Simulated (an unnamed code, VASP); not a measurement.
**Ir in VASP and in the unnamed code**

Contents of POSCAR:

```
Ir
1.0
    2.0711241040     -3.5101712706      0.0000000000
    2.0711241040      3.5101712706      0.0000000000
    0.0000000000      0.0000000000      4.1477581044
Ir
4
Direct
    0.1525000000      0.8475000000      0.0785000000
    0.6525000000      0.3475000000      0.4215000000
    0.8475000000      0.1525000000      0.9215000000
    0.3475000000      0.6525000000      0.5785000000
```

INCAR.step1

```
SYSTEM = Ir
PREC     = Accurate       ! precision mode
ENCUT    = 520            ! plane-wave cutoff, eV
ISMEAR   = 0              ! smearing method
SIGMA    = 0.1            ! smearing width, eV
LREAL    = .False.        ! projectors in reciprocal space
LASPH    = .True.         ! aspherical terms in the spheres
NELM     = 60             ! most SCF steps
NBANDS   = 26             ! bands
GGA      = PE             ! functional
ALGO     = Normal         ! electronic algorithm
EDIFF    = 1E-4           ! SCF threshold, eV
LWAVE    = .True.         ! write WAVECAR
LCHARG   = .False.        ! write CHGCAR
```

The input INCAR.step2:

```
SYSTEM = Ir
PREC     = Accurate       ! precision mode
ENCUT    = 520            ! plane-wave cutoff, eV
EDIFF    = 1E-6           ! SCF threshold, eV
ISMEAR   = 0              ! smearing method
SIGMA    = 0.1            ! smearing width, eV
LREAL    = .False.        ! projectors in reciprocal space
LASPH    = .True.         ! aspherical terms in the spheres
NELM     = 60             ! most SCF steps
ALGO     = Normal         ! electronic algorithm
ISIF     = 2              ! what is computed and relaxed
LWAVE    = .False.        ! write WAVECAR
LCHARG   = .False.        ! write CHGCAR
METAGGA  = R2SCAN         ! meta-GGA
LMIXTAU  = .True.       
NBANDS   = 26             ! bands
ISTART   = 1
```

The input KPOINTS:

```
regular mesh
0
Gamma
  6 6 4
  0 0 0
```

Input for the unnamed code:

```yaml
crystal:
  lattice:
    - [2.071124104, -3.5101712706, 0.0]
    - [2.071124104, 3.5101712706, 0.0]
    - [0.0, 0.0, 4.1477581044]
  atoms:
    - { symbol: Ir, position: [0.1525, 0.8475, 0.0785] }
    - { symbol: Ir, position: [0.6525, 0.3475, 0.4215] }
    - { symbol: Ir, position: [0.8475, 0.1525, 0.9215] }
    - { symbol: Ir, position: [0.3475, 0.6525, 0.5785] }
basis:
  ecutwfc: 500
kpoints:
  mp_grid: { grid: [6, 6, 4] }
hamiltonian:
  xc: r2scan
scf:
  occupations: { method: gaussian, width: 0.1 }
  lower_state_search: "off"
output:
  forces: true
  stress: true
  eigenvalues: true
```

Alike in both runs: task single point; functional r2SCAN; k mesh 6 × 6 × 4; occupations gaussian, width 0.1 eV; no spin polarisation.

|  | VASP | unnamed code |
| --- | --- | --- |
| version | VASP 6.6.1 | unnamed code |
| potentials or method | VASP PAW PBE potentials, release 64 (Ir) | scalar-relativistic, plane waves, PAW |
| plane-wave cutoff (eV) | 520 | 500 |
| valence electrons in the cell | 36 | 68 |

|  | VASP | unnamed code | unnamed code less VASP |
| --- | --- | --- | --- |
| gap on the k mesh at the Fermi level (eV) | none | none | - |
| rms of the force components (eV/Å) | 0.389 | 0.518 | +0.1285 |

VASP's potentials were made for PBE, not for r2SCAN. Atom by atom the forces differ by 0.176 eV/Å (rms over components). A gap of «none» marks a metal or a gap that the smearing closes. VASP's potentials hold 36 valence electrons a cell and the unnamed code's 68, so a difference there can come from the potentials and not from the codes.

The k mesh is coarse, so the values compare programs but aren't converged. Spin-orbit coupling is off throughout.
